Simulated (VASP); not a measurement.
# TiSe2 (P-3m1) in VASP: relaxation of cell and atoms with PBE+D3(BJ)

Aim: the relaxation of cell and atoms of TiSe2 with PBE+D3(BJ).

Everything below comes from runs of VASP 6.6.1. Logs are shortened: lines on timing, memory, paths and dates and some standing lists are left out, and cuts for length are marked.

**1. The cell of the first run**

It takes space group P-3m1 (No. 164, trigonal). The conventional cell has a = 3.533 Å, b = 3.533 Å, c = 5.995 Å, α = 90.00°, β = 90.00°, γ = 120.00°. Within 3.3 Å of Ti (site symmetry -3m) lie 6 Se at 2.53 Å. Se (site symmetry 3m) has 3 Ti at 2.53 Å within 3.3 Å.

**2. Relaxation of cell and atoms, PBE+D3(BJ)**

The input, INCAR:

```
SYSTEM = TiSe2
  PREC = Accurate
  ENCUT = 500
  EDIFF = 1E-7
  ISMEAR = 0
  SIGMA = 0.1
  LREAL = .False.
  LASPH = .True.
  NELM = 120
  ALGO = Normal
  ISIF = 3
  LWAVE = .False.
  LCHARG = .False.
  GGA = PE
  IVDW = 12
  IBRION = 2
  NSW = 100
  EDIFFG = -0.005
  GGA_COMPAT = .False.
  NELMIN = 4
```

The input, KPOINTS:

```
Automatic mesh
0
Gamma
  15 15 8
  0 0 0
```

The input, POSCAR:

```
TiSe2
1.0
    3.5330000000      0.0000000000      0.0000000000
   -1.7665000000      3.0596677516      0.0000000000
    0.0000000000      0.0000000000      5.9950000000
Ti Se
1 2
Direct
    0.0000000000      0.0000000000      0.0000000000
    0.3333333333      0.6666666667      0.2500000000
    0.6666666667      0.3333333333      0.7500000000
```

Potentials or basis: VASP PAW PBE potentials, release 64 (Ti_sv, Se).

On the command line:

```bash
$ cat potpaw_PBE.64/Ti_sv/POTCAR potpaw_PBE.64/Se/POTCAR > POTCAR
$ mpirun -np 1 vasp_std > vasp.out
```

OUTCAR:

```text
SYSTEM = TiSe2
   PREC = Accurate
   ENCUT = 500
   EDIFF = 1E-7
   ISMEAR = 0
   LREAL = .False.
   LASPH = .True.
   NELM = 120
   ISIF = 3
   GGA = PE
   IVDW = 12
   IBRION = 2
   NSW = 100
   EDIFFG = -0.005
   NELMIN = 4
 IVDW          = 12

 ion  position               nearest neighbor table
   1  0.000  0.000  0.000-   2 2.53   3 2.53   3 2.53   2 2.53   3 2.53   2 2.53
   2  0.333  0.667  0.250-   1 2.53   1 2.53   1 2.53
   3  0.667  0.333  0.750-   1 2.53   1 2.53   1 2.53

  LATTYP: Found a hexagonal cell.
 ALAT       =     3.5330000000
 C/A-ratio  =     1.6968581942

  Lattice vectors:

 A1 = (   3.5330000000,   0.0000000000,   0.0000000000)
 A2 = (  -1.7665000000,   3.0596677516,   0.0000000000)
 A3 = (   0.0000000000,   0.0000000000,   5.9950000000)

Analysis of symmetry for initial positions (statically):
=====================================================================
 Subroutine PRICEL returns:
 Original cell was already a primitive cell.

 Routine SETGRP: Setting up the symmetry group for a
 hexagonal supercell.

 Subroutine GETGRP returns: Found 12 space group operations
 (whereof 12 operations were pure point group operations)
 out of a pool of 24 trial point group operations.

The static configuration has the point symmetry D_3d.

Analysis of symmetry for dynamics (positions and initial velocities):
=====================================================================
 Subroutine PRICEL returns:
 Original cell was already a primitive cell.

 Routine SETGRP: Setting up the symmetry group for a
 hexagonal supercell.

 Subroutine GETGRP returns: Found 12 space group operations
 (whereof 12 operations were pure point group operations)
 out of a pool of 24 trial point group operations.

The dynamic configuration has the point symmetry D_3d.

 Subroutine INISYM returns: Found 12 space group operations
 (whereof 12 operations are pure point group operations),
 and found     1 'primitive' translations

----------------------------------------------------------------------------------------

                                     Primitive cell

  volume of cell :      64.8048

  direct lattice vectors                    reciprocal lattice vectors
     3.533000000  0.000000000  0.000000000     0.283045570  0.163416436  0.000000000
    -1.766500000  3.059667752  0.000000000     0.000000000  0.326832872  0.000000000
     0.000000000  0.000000000  5.995000000     0.000000000  0.000000000  0.166805671

  length of vectors
     3.533000000  3.533000000  5.995000000     0.326832872  0.326832872  0.166805671

[... 89 lines left out ...]
   ISYM   =      2    0-nonsym 1-usesym 2-fastsym
   POTIM  = 0.5000    time-step for ionic-motion
   TEBEG  =    0.0;   TEEND  =   0.0 temperature during run
   PSTRESS=    0.0 pullay stress
   NELECT =      24.0000    total number of electrons
   NUPDOWN=      -1.0000    fix difference up-down
   EMIN   =  10.00;   EMAX   =-10.00  energy-range for DOS
   EFERMI =   0.00;   METHOD = LEGACY
   ISMEAR =     0;   SIGMA  =   0.10  broadening in eV -4-tet -1-fermi 0-gaus
   EFERMI_NEDOS =   21; number of points for ismear=-14 and -15
   IALGO  =     38    algorithm
   IMIX   =      4    mixing-type and parameters
     AMIX     =   0.40;   BMIX     =  1.00
     AMIX_MAG =   1.60;   BMIX_MAG =  1.00
  volume/ion in A,a.u.               =      21.60       145.77
  Fermi-wavevector in a.u.,A,eV,Ry     =   1.175645  2.221647 18.805173  1.382141
  Thomas-Fermi vector in A             =   2.312022
   LORBIT       =      0    0 simple, 1 ext, 2 COOP (PROOUT), +10 PAW based schemes
   GGA     = PE    functional components
   LHFCALC =     F    Hartree Fock is set to
   AEXX    =    0.0000 exact exchange contribution
   IVDW    =    12    specifies the selected vdW correction
   LEPSILON=     F    determine dielectric tensor
   LRPA    =     F    only Hartree local field effects (RPA)
 conjugate gradient relaxation of ions
 non-spin polarized calculation
 Gauss-broadening in eV      SIGMA  =   0.10
  energy-cutoff  :      500.00
  volume of cell :       64.80
 maximum number of plane-waves:      1664
 NGX is ok and might be reduce to    28

--------------------------------------- Ionic step        1  -------------------------------------------

 number of electron      23.9999999 magnetization

 Free energy of the ion-electron system (eV)
  ---------------------------------------------------
  ext. energy  EPLUGINS =         0.00000000
  ---------------------------------------------------
  free energy    TOTEN  =       -18.15449489 eV

  energy without entropy =      -18.15085700  energy(sigma->0) =      -18.15267594

------------------------ aborting loop because EDIFF is reached ----------------------------------------

 Edisp (eV)   -1.28080

 E8    (eV) :    -0.5557
[... 73 lines left out ...]
--------------------------------------- Ionic step        3  -------------------------------------------

 number of electron      24.0000004 magnetization

 E-fermi :   4.7521     XC(G=0):  -9.9737

 val. band max:        4.7511775758   @ k =   0.0000   0.0667   0.3750
 cond. band min:       4.7603800187   @ k =   0.0000   0.3333   0.2500
 fundamental gap:      0.0092024429
 Fermi energy:         4.7520606305

 k-point     1 :       0.0000    0.0000    0.0000
  band No.  band energies     occupation
      1     -52.8558      2.00000
      2     -29.0801      2.00000
      3     -29.0698      2.00000
      4     -29.0698      2.00000
      5      -9.1867      2.00000
      6      -7.8115      2.00000
[... 481 lines left out ...]
  FREE ENERGIE OF THE ION-ELECTRON SYSTEM (eV)
  ---------------------------------------------------
  free  energy   TOTEN  =       -19.4531709348 eV

  energy  without entropy=      -19.4486470996  energy(sigma->0) =      -19.45090902

[... ionic steps 4 to 12 ...]

--------------------------------------- Ionic step       13  -------------------------------------------

 number of electron      24.0000001 magnetization

------------------------ aborting loop because EDIFF is reached ----------------------------------------
[... 77 lines left out ...]
--------------------------------------- Ionic step       15  -------------------------------------------

 number of electron      24.0000001 magnetization

 Free energy of the ion-electron system (eV)
  ---------------------------------------------------
  ext. energy  EPLUGINS =         0.00000000
  ---------------------------------------------------
  free energy    TOTEN  =       -18.12650498 eV

  energy without entropy =      -18.12208592  energy(sigma->0) =      -18.12429545

 E-fermi :   5.3557     XC(G=0): -10.2921

 val. band max:        5.3477610721   @ k =   0.0000   0.3333   0.3750
 cond. band min:       5.3635540398   @ k =   0.4667   0.0667   0.5000
 fundamental gap:      0.0157929676
 Fermi energy:         5.3556620252

 k-point     1 :       0.0000    0.0000    0.0000
  band No.  band energies     occupation
      1     -52.1604      2.00000
      2     -28.3928      2.00000
      3     -28.3789      2.00000
      4     -28.3789      2.00000
      5      -8.8341      2.00000
      6      -7.2340      2.00000
[... 481 lines left out ...]
  FREE ENERGIE OF THE ION-ELECTRON SYSTEM (eV)
  ---------------------------------------------------
  free  energy   TOTEN  =       -19.4758190761 eV

  energy  without entropy=      -19.4714000132  energy(sigma->0) =      -19.47360954

 reached required accuracy - stopping structural energy minimisation
```

OSZICAR:

```text
N       E                     dE             d eps       ncg     rms          rms(c)
DAV:   1     0.195662825458E+03    0.19566E+03   -0.11479E+04  6144   0.143E+03
DAV:   2    -0.140032091076E+01   -0.19706E+03   -0.19519E+03  6728   0.362E+02
DAV:   3    -0.206175846939E+02   -0.19217E+02   -0.18836E+02  9632   0.103E+02
[... 159 lines left out ...]
DAV:   4    -0.181265037394E+02    0.25509E-05   -0.20775E-05  7072   0.415E-02    0.308E-03
DAV:   5    -0.181265043977E+02   -0.65834E-06   -0.17530E-06  8216   0.880E-03    0.248E-03
DAV:   6    -0.181265047906E+02   -0.39292E-06   -0.37780E-07  6584   0.324E-03    0.154E-03
DAV:   7    -0.181265049804E+02   -0.18974E-06   -0.13450E-07  3856   0.231E-03    0.331E-04
DAV:   8    -0.181265049830E+02   -0.25916E-08   -0.40071E-08  3104   0.152E-03
  15 F= -.19475819E+02 E0= -.19473610E+02  d E =-.213935E-05
```

It took 55 min on 1 thread of Oxide Virtual Turin-like, shared host; peak memory 0.33 GiB.

What came out:

- Free energy: -19.4758 eV
- Relaxed volume: 20.55 Å³/atom
- Relaxed cell: a = 3.482 Å, b = 3.482 Å, c = 5.873 Å, α = 90.00°, β = 90.00°, γ = 120.00°
- Space group after relaxing (to 0.1 Å): P-3m1 (No. 164)
- Energy gained by relaxing: 13.5 meV/atom
- Ionic steps: 15
- Pressure after relaxing: 0.0 GPa
- Largest force after relaxing: 0.003 eV/Å
- Band gap on the k mesh: zero (bands 12 and 13 overlap by 0.74 eV)
- Dispersion energy per atom: -0.450 eV

Forces in eV/Å, atoms in the order of the input:
```
Ti   0.000  0.000  0.000
Se   0.000  0.000  0.003
Se   0.000  0.000 -0.003
```

The path:
| step | energy change (eV) | largest force (eV/Å) | pressure (GPa) | volume (Å³) |
| --- | --- | --- | --- | --- |
| 1 | 0.0000 | 0.4953 | 0.32 | 64.80 |
| 2 | -0.0178 | 0.0890 | -1.47 | 65.21 |
| 3 | -0.0179 | 0.0547 | -1.61 | 65.24 |
| 4 | -0.0301 | 0.0758 | -0.35 | 63.55 |
| 5 | -0.0305 | 0.0796 | -0.08 | 63.20 |
| 6 | -0.0331 | 0.0891 | 0.01 | 62.93 |
| 7 | -0.0384 | 0.1136 | 0.35 | 62.11 |
| 8 | -0.0321 | 0.1416 | 1.26 | 60.45 |
| 9 | -0.0390 | 0.1335 | 0.58 | 61.70 |
| 10 | -0.0403 | 0.0294 | -0.04 | 61.85 |
| 11 | -0.0403 | 0.0205 | -0.09 | 61.87 |
| 12 | -0.0404 | 0.0141 | -0.08 | 61.82 |
| 13 | -0.0405 | 0.0025 | -0.03 | 61.68 |
| 14 | -0.0405 | 0.0021 | -0.03 | 61.69 |
| 15 | -0.0405 | 0.0033 | 0.01 | 61.66 |

Final structure:
```cif
data_structure
_symmetry_space_group_name_H-M 'P 1'
_symmetry_Int_Tables_number 1
_cell_length_a 3.4818
_cell_length_b 3.4818
_cell_length_c 5.8732
_cell_angle_alpha 90.000
_cell_angle_beta 90.000
_cell_angle_gamma 120.000
_cell_volume 61.66
loop_
_atom_site_label
_atom_site_type_symbol
_atom_site_fract_x
_atom_site_fract_y
_atom_site_fract_z
_atom_site_occupancy
Ti1 Ti 0.00000 0.00000 0.00000 1
Se1 Se 0.33333 0.66667 0.26475 1
Se2 Se 0.66667 0.33333 0.73525 1
```
